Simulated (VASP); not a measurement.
# BN in VASP: single point with PBE+D3(BJ)

Aim: the single point of BN with PBE+D3(BJ).

All numbers are computed with VASP 6.6.1; they aren't measurements. Logs are shortened: lines on timing, memory, paths and dates and some standing lists are left out, and cuts for length are marked.

### 1 The cell of the first run

The cell holds a slab with vacuum, 2 atoms: a = 2.562 Å, b = 2.562 Å, c = 28.000 Å, α = 90.00°, β = 90.00°, γ = 120.00°.

### 2 Single point, PBE+D3(BJ)

INCAR

```
  ALGO = Normal
  DIPOL = 0.5 0.5 0.500
  EDIFF = 1E-6
  ENCUT = 520
  GGA = PE
  GGA_COMPAT = False
  IDIPOL = 3
  ISIF = 2
  ISMEAR = 0
  IVDW = 12
  LASPH = True
  LCHARG = False
  LDIPOL = True
  LREAL = False
  LWAVE = False
  NBANDS = 11
  NELM = 120
  NELMDL = -8
  PREC = Accurate
  SIGMA = 0.02
```

KPOINTS

```
k-points
0
Gamma
  12 12 1
```

POSCAR

```
BN
1.0
    2.5620000000      0.0000000000      0.0000000000
   -1.2810000000      2.2187570845      0.0000000000
    0.0000000000      0.0000000000     28.0000000000
B N
1 1
Direct
    0.3333333333      0.6666666667      0.5000000000
    0.6666666667      0.3333333333      0.5000000000
```

Potentials or basis: VASP PAW PBE potentials, release 64 (B, N).

On the command line:

```console
> cat potpaw_PBE.64/B/POTCAR potpaw_PBE.64/N/POTCAR > POTCAR
> mpirun -np 1 vasp_std > vasp.out
```

OUTCAR:

```text
EDIFF = 1E-6
   ENCUT = 520
   GGA = PE
   ISIF = 2
   ISMEAR = 0
   IVDW = 12
   LASPH = True
   LREAL = False
   NELM = 120
   NELMDL = -8
   PREC = Accurate
 IVDW          = 12

 ion  position               nearest neighbor table
   1  0.333  0.667  0.500-   2 1.48   2 1.48   2 1.48
   2  0.667  0.333  0.500-   1 1.48   1 1.48   1 1.48

  LATTYP: Found a hexagonal cell.
 ALAT       =     2.5620000000
 C/A-ratio  =    10.9289617486

  Lattice vectors:

 A1 = (   2.5620000000,   0.0000000000,   0.0000000000)
 A2 = (  -1.2810000000,   2.2187570845,   0.0000000000)
 A3 = (   0.0000000000,   0.0000000000,  28.0000000000)

Analysis of symmetry for initial positions (statically):
=====================================================================
 Subroutine PRICEL returns:
 Original cell was already a primitive cell.

 Routine SETGRP: Setting up the symmetry group for a
 hexagonal supercell.

 Subroutine GETGRP returns: Found 12 space group operations
 (whereof 12 operations were pure point group operations)
 out of a pool of 24 trial point group operations.

The static configuration has the point symmetry D_3h.

Analysis of symmetry for dynamics (positions and initial velocities):
=====================================================================
 Subroutine PRICEL returns:
 Original cell was already a primitive cell.

 Routine SETGRP: Setting up the symmetry group for a
 hexagonal supercell.

 Subroutine GETGRP returns: Found 12 space group operations
 (whereof 12 operations were pure point group operations)
 out of a pool of 24 trial point group operations.

The dynamic configuration has the point symmetry D_3h.

 Subroutine INISYM returns: Found 12 space group operations
 (whereof 12 operations are pure point group operations),
 and found     1 'primitive' translations

----------------------------------------------------------------------------------------

                                     Primitive cell

  volume of cell :     159.1648

  direct lattice vectors                    reciprocal lattice vectors
     2.562000000  0.000000000  0.000000000     0.390320062  0.225351393  0.000000000
    -1.281000000  2.218757084  0.000000000     0.000000000  0.450702786  0.000000000
     0.000000000  0.000000000 28.000000000     0.000000000  0.000000000  0.035714286

  length of vectors
     2.562000000  2.562000000 28.000000000     0.450702786  0.450702786  0.035714286

  position of ions in fractional coordinates (direct lattice)
     0.333333333  0.666666667  0.500000000
     0.666666667  0.333333333  0.500000000

  ion indices of the primitive-cell ions
   primitive index   ion index
                 1           1
                 2           2

----------------------------------------------------------------------------------------

 KPOINTS: k-points

Automatic generation of k-mesh.
 Grid dimensions read from file:
 generate k-points for:   12   12    1

 Generating k-lattice:

  Cartesian coordinates                     Fractional coordinates (reciprocal lattice)
     0.032526672  0.018779283  0.000000000     0.083333333  0.000000000  0.000000000
     0.000000000  0.037558566  0.000000000     0.000000000  0.083333333  0.000000000
     0.000000000  0.000000000  0.035714286     0.000000000  0.000000000  1.000000000

  Length of vectors
     0.037558566  0.037558566  0.035714286

  Shift w.r.t. Gamma in fractional coordinates (k-lattice)
     0.000000000  0.000000000  0.000000000

 Subroutine IBZKPT returns following result:
 ===========================================

 Found     19 irreducible k-points:

 Following reciprocal coordinates:
            Coordinates               Weight
  0.000000  0.000000  0.000000      1.000000
  0.083333  0.000000  0.000000      6.000000
  0.166667  0.000000  0.000000      6.000000
  0.250000 -0.000000  0.000000      6.000000
  0.333333  0.000000  0.000000      6.000000
  0.416667 -0.000000  0.000000      6.000000
[... 11 lines left out ...]
  0.333333  0.250000  0.000000     12.000000
  0.333333  0.333333  0.000000      2.000000
   k-points           NKPTS =     19   k-points in BZ     NKDIM =     19   number of bands    NBANDS=     11
   number of dos      NEDOS =    301   number of ions     NIONS =      2
   total plane-waves  NPLWV =  84000
   dimension x,y,z NGX =    20 NGY =   20 NGZ =  210
   dimension x,y,z NGXF=    40 NGYF=   40 NGZF=  420
   ions per type =               1   1
   NGX,Y,Z   is equivalent  to a cutoff of  12.98, 12.98, 12.47 a.u.
   NGXF,Y,Z  is equivalent  to a cutoff of  25.96, 25.96, 24.94 a.u.
 SYSTEM =  unknown system
   PREC   = accura    normal or accurate (medium, high low for compatibility)
   ISTART =      0    job   : 0-new  1-cont  2-samecut
   ICHARG =      2    charge: 1-file 2-atom 10-const
   ISPIN  =      1    spin polarized calculation?
   LNONCOLLINEAR =      F non collinear calculations
   LSORBIT =      F    spin-orbit coupling
   LASPH  =      T    aspherical Exc in radial PAW
   ENCUT  =  520.0 eV  38.22 Ry    6.18 a.u.   4.76  4.76 52.06*2*pi/ulx,y,z
   NELM   =    120;   NELMIN=  2; NELMDL= -8     # of ELM steps
   EDIFF  = 0.1E-05   stopping-criterion for ELM
   LREAL  =      F    real-space projection
   EDIFFG = 0.1E-04   stopping-criterion for IOM
   NSW    =      0    number of steps for IOM
   IBRION =     -1    ionic relax: 0-MD 1-quasi-New 2-CG
   NFREE  =      0    steps in history (QN), initial steepest desc. (CG)
   ISIF   =      2    stress and relaxation
   ISYM   =      2    0-nonsym 1-usesym 2-fastsym
   POTIM  = 0.5000    time-step for ionic-motion
   TEBEG  =    0.0;   TEEND  =   0.0 temperature during run
   PSTRESS=    0.0 pullay stress
   NELECT =       8.0000    total number of electrons
   NUPDOWN=      -1.0000    fix difference up-down
   EMIN   =  10.00;   EMAX   =-10.00  energy-range for DOS
   EFERMI =   0.00;   METHOD = LEGACY
   ISMEAR =     0;   SIGMA  =   0.02  broadening in eV -4-tet -1-fermi 0-gaus
   EFERMI_NEDOS =   21; number of points for ismear=-14 and -15
   IALGO  =     38    algorithm
   IMIX   =      4    mixing-type and parameters
     AMIX     =   0.40;   BMIX     =  1.00
     AMIX_MAG =   1.60;   BMIX_MAG =  1.00
  volume/ion in A,a.u.               =      79.58       537.05
  Fermi-wavevector in a.u.,A,eV,Ry     =   0.604165  1.141707  4.966342  0.365016
  Thomas-Fermi vector in A             =   1.657417
   LORBIT       =      0    0 simple, 1 ext, 2 COOP (PROOUT), +10 PAW based schemes
   GGA     = PE    functional components
   LHFCALC =     F    Hartree Fock is set to
   AEXX    =    0.0000 exact exchange contribution
   IVDW    =    12    specifies the selected vdW correction
   LEPSILON=     F    determine dielectric tensor
   LRPA    =     F    only Hartree local field effects (RPA)
 non-spin polarized calculation
 Gauss-broadening in eV      SIGMA  =   0.02
  energy-cutoff  :      520.00
  volume of cell :      159.16
 maximum number of plane-waves:      4316
 NGX is ok and might be reduce to    20
   NGX =  9   NGY =  9   NGZ =105

 dipolmoment           0.000000      0.000000      0.000000 electrons x Angstroem

 number of electron       8.0000000 magnetization

 dipolmoment           0.000000      0.000000     -0.000000 electrons x Angstroem

 Free energy of the ion-electron system (eV)
  ---------------------------------------------------
  ext. energy  EPLUGINS =         0.00000000
  ---------------------------------------------------
  free energy    TOTEN  =       -17.55659527 eV

  energy without entropy =      -17.55659527  energy(sigma->0) =      -17.55659527

 E-fermi :  -4.7923     XC(G=0):  -1.5129

 val. band max:       -4.9561909169   @ k =   0.3333   0.3333   0.0000
 cond. band min:      -0.4467241243   @ k =   0.3333   0.3333   0.0000
 fundamental gap:      4.5094667926
 Fermi energy:        -4.7922914795

 k-point     1 :       0.0000    0.0000    0.0000
  band No.  band energies     occupation
      1     -22.2256      2.00000
      2      -9.8611      2.00000
      3      -6.3707      2.00000
      4      -6.3707      2.00000
      5      -0.2168      0.00000
      6       0.6916      0.00000
      7       0.9591      0.00000
      8       1.3368      0.00000
      9       1.5579      0.00000
     10       2.3225      0.00000
     11       2.6122      0.00000

 k-point     2 :       0.0833    0.0000    0.0000
  band No.  band energies     occupation
      1     -22.0987      2.00000
      2      -9.6917      2.00000
      3      -6.9154      2.00000
      4      -6.6109      2.00000
      5       0.0074      0.00000
      6       0.8938      0.00000
      7       1.1716      0.00000
      8       1.5447      0.00000
      9       1.7722      0.00000
     10       2.5246      0.00000
     11       2.8284      0.00000

 k-point     3 :       0.1667    0.0000    0.0000
  band No.  band energies     occupation
      1     -21.7257      2.00000
      2      -9.1916      2.00000
      3      -8.2798      2.00000
      4      -7.1978      2.00000
      5       0.6459      0.00000
      6       1.4876      0.00000
      7       1.8081      0.00000
      8       2.1630      0.00000
      9       2.4077      0.00000
     10       3.1127      0.00000
     11       3.4583      0.00000
[... 197 lines left out ...]
 k-point    18 :       0.3333    0.2500    0.0000
  band No.  band energies     occupation
      1     -18.9887      2.00000
      2     -12.7938      2.00000
      3     -11.2938      2.00000
      4      -5.2529      2.00000
      5      -0.2330      0.00000
      6       6.9238      0.00000
      7       7.3648      0.00000
      8       8.3269      0.00000
      9       8.8097      0.00000
     10       8.8673      0.00000
     11       9.3129      0.00000

 k-point    19 :       0.3333    0.3333    0.0000
  band No.  band energies     occupation
      1     -18.8150      2.00000
      2     -12.4883      2.00000
      3     -12.0388      2.00000
      4      -4.9562      2.00000
      5      -0.4467      0.00000
      6       7.2083      0.00000
      7       7.8077      0.00000
      8       9.2587      0.00000
      9       9.8494      0.00000
     10      10.6015      0.00000
     11      11.1422      0.00000

------------------------ aborting loop because EDIFF is reached ----------------------------------------

 vacuum level on the upper side and lower side of the slab       (xc-potential included)        -0.009        -0.009

 Edisp (eV)   -0.14768

 E8    (eV) :    -0.0474

  FORCE on cell =-STRESS in cart. coord.  units (eV):
  Direction    XX          YY          ZZ          XY          YZ          ZX
  --------------------------------------------------------------------------------------
  -------------------------------------------------------------------------------------
  Total      -2.40302    -2.40302    -0.01748     0.00000     0.00000     0.00000
  in kB     -24.18922   -24.18922    -0.17593     0.00000     0.00000     0.00000
  external pressure =      -16.18 kB  Pullay stress =        0.00 kB

 VOLUME and BASIS-vectors are now :
 -----------------------------------------------------------------------------
  energy-cutoff  :      520.00
  volume of cell :      159.16
      direct lattice vectors                 reciprocal lattice vectors
     2.562000000  0.000000000  0.000000000     0.390320062  0.225351393  0.000000000
    -1.281000000  2.218757084  0.000000000     0.000000000  0.450702786  0.000000000
     0.000000000  0.000000000 28.000000000     0.000000000  0.000000000  0.035714286

 POSITION                                       TOTAL-FORCE (eV/Angst)
 -----------------------------------------------------------------------------------
     -0.00000      1.47917     14.00000         0.000000     -0.000000      0.000000
      1.28100      0.73959     14.00000        -0.000000      0.000000      0.000000
 -----------------------------------------------------------------------------------
    total drift:                               -0.000001      0.000001      0.000000

  FREE ENERGIE OF THE ION-ELECTRON SYSTEM (eV)
  ---------------------------------------------------
  free  energy   TOTEN  =       -17.7042796098 eV

  energy  without entropy=      -17.7042796098  energy(sigma->0) =      -17.70427961

 vacuum level on the upper side and lower side of the slab         0.926         0.926
```

Run time: 35 s. Hardware: 1 thread of Intel Xeon 6975P-C (Granite Rapids), shared host; peak memory 0.27 GiB.

What came out:

```yaml
Free_energy: -17.7043 eV
Band_gap_on_the_k_mesh: 4.51 eV, direct
Dispersion_energy_per_atom: -0.074 eV
```
